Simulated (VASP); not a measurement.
## C: single point with PBE

C:

```
CELL_PARAMETERS angstrom
4.46871 0.00000 0.00000
0.00000 3.28101 0.00000
0.00000 0.00000 4.58644
ATOMIC_POSITIONS crystal
C 0.29616 0.08041 0.06519
C 0.70384 0.91959 0.56519
C 0.79616 0.91959 0.06519
C 0.20384 0.08041 0.56519
C 0.99879 0.74065 0.62394
C 0.00121 0.25935 0.12394
C 0.49879 0.25935 0.62394
C 0.50121 0.74065 0.12394
C 0.47507 0.38412 0.93027
C 0.52493 0.61588 0.43027
C 0.97507 0.61588 0.93027
C 0.02493 0.38412 0.43027
```

The cell was generated, and may not be a known phase.

```yaml
Program: VASP 6.6.1
Task: single point
Functional: PBE
Potentials_or_basis: VASP PAW PBE potentials, release 64 (C)
Cutoff: 600 eV
k_mesh: 4 × 6 × 4
Occupations: gaussian, width 0.1 eV
Spin: collinear spin
Starting_moments: "[1.0, 1.0, 1.0, 1.0, 1.0, 1.0, 1.0, 1.0, 1.0, 1.0, 1.0, 1.0] μB"
```

```yaml
Pressure: 70.1 GPa
Largest_force: 0.747 eV/Å
Band_gap_on_the_k_mesh: zero (filled and empty bands overlap)
Net_moment: 0.00 μB per cell
Valence_electrons_inside_the_program's_atomic_spheres: C 2.64, 2.67 (each value once)
```

Forces in eV/Å, atoms in the order of the input:
```
C   -0.090 -0.369 -0.230
C    0.090  0.369 -0.230
C   -0.090  0.369 -0.230
C    0.090 -0.369 -0.230
C    0.531 -0.350  0.392
C   -0.531  0.350  0.392
C    0.531  0.350  0.392
C   -0.531 -0.350  0.392
C    0.248 -0.164 -0.162
C   -0.248  0.164 -0.162
C    0.248  0.164 -0.162
C   -0.248 -0.164 -0.162
```

Stress tensor (GPa, compression positive):
```
77.78  0.00  0.00
 0.00 67.13  0.00
 0.00  0.00 65.34
```

Levels at points of the mesh, in eV from the Fermi level:
Spin up:
```tsv
k point	band 20	band 21	band 22	band 23	band 24	band 25	band 26	band 27	band 28	band 29
(0.00, 0.00, 0.00)	-5.90	-5.09	-2.64	-2.16	-0.26	0.70	1.19	1.68	2.33	5.90
(0.50, 0.00, 0.00)	-5.40	-3.14	-3.14	-0.53	-0.53	0.65	0.65	1.19	1.19	5.91
(0.00, 0.50, 0.00)	-3.07	-1.42	-1.10	0.65	0.74	1.96	2.10	2.26	3.35	6.13
(0.50, 0.50, 0.00)	-4.47	-1.09	-1.09	-0.30	-0.30	0.39	0.39	2.20	2.20	5.97
(0.00, 0.00, 0.50)	-5.25	-3.26	-3.26	-0.47	-0.47	-0.13	-0.13	1.02	1.02	6.52
(0.50, 0.00, 0.50)	-6.67	-1.30	-1.30	-1.30	-1.30	0.93	0.93	0.93	0.93	5.95
(0.00, 0.50, 0.50)	-4.21	-0.83	-0.83	-0.82	-0.82	0.91	0.91	2.69	2.69	5.68
(0.50, 0.50, 0.50)	-5.68	-2.26	-2.26	-2.26	-2.26	1.55	1.55	1.55	1.55	7.28
```
Spin down:
| k point | band 20 | band 21 | band 22 | band 23 | band 24 | band 25 | band 26 | band 27 | band 28 | band 29 |
| --- | --- | --- | --- | --- | --- | --- | --- | --- | --- | --- |
| (0.00, 0.00, 0.00) | -5.90 | -5.09 | -2.64 | -2.16 | -0.26 | 0.70 | 1.19 | 1.68 | 2.33 | 5.90 |
| (0.50, 0.00, 0.00) | -5.40 | -3.14 | -3.14 | -0.53 | -0.53 | 0.65 | 0.65 | 1.19 | 1.19 | 5.91 |
| (0.00, 0.50, 0.00) | -3.07 | -1.42 | -1.10 | 0.65 | 0.74 | 1.96 | 2.10 | 2.26 | 3.35 | 6.13 |
| (0.50, 0.50, 0.00) | -4.47 | -1.09 | -1.09 | -0.30 | -0.30 | 0.39 | 0.39 | 2.20 | 2.20 | 5.97 |
| (0.00, 0.00, 0.50) | -5.25 | -3.26 | -3.26 | -0.47 | -0.47 | -0.13 | -0.13 | 1.02 | 1.02 | 6.52 |
| (0.50, 0.00, 0.50) | -6.67 | -1.30 | -1.30 | -1.30 | -1.30 | 0.93 | 0.93 | 0.93 | 0.93 | 5.95 |
| (0.00, 0.50, 0.50) | -4.21 | -0.83 | -0.83 | -0.82 | -0.82 | 0.91 | 0.91 | 2.69 | 2.69 | 5.68 |
| (0.50, 0.50, 0.50) | -5.68 | -2.26 | -2.26 | -2.26 | -2.26 | 1.55 | 1.55 | 1.55 | 1.55 | 7.28 |

Wall time 3.5 min on 1 thread of Oxide Virtual Turin-like Processor (shared host), peak memory 0.27 GiB.

Caveat: the stress differs along the axes, from 65 to 78 GPa; this functional lacks dispersion, which binds layers or chains, so the pressure and a relaxed spacing across them are unreliable.
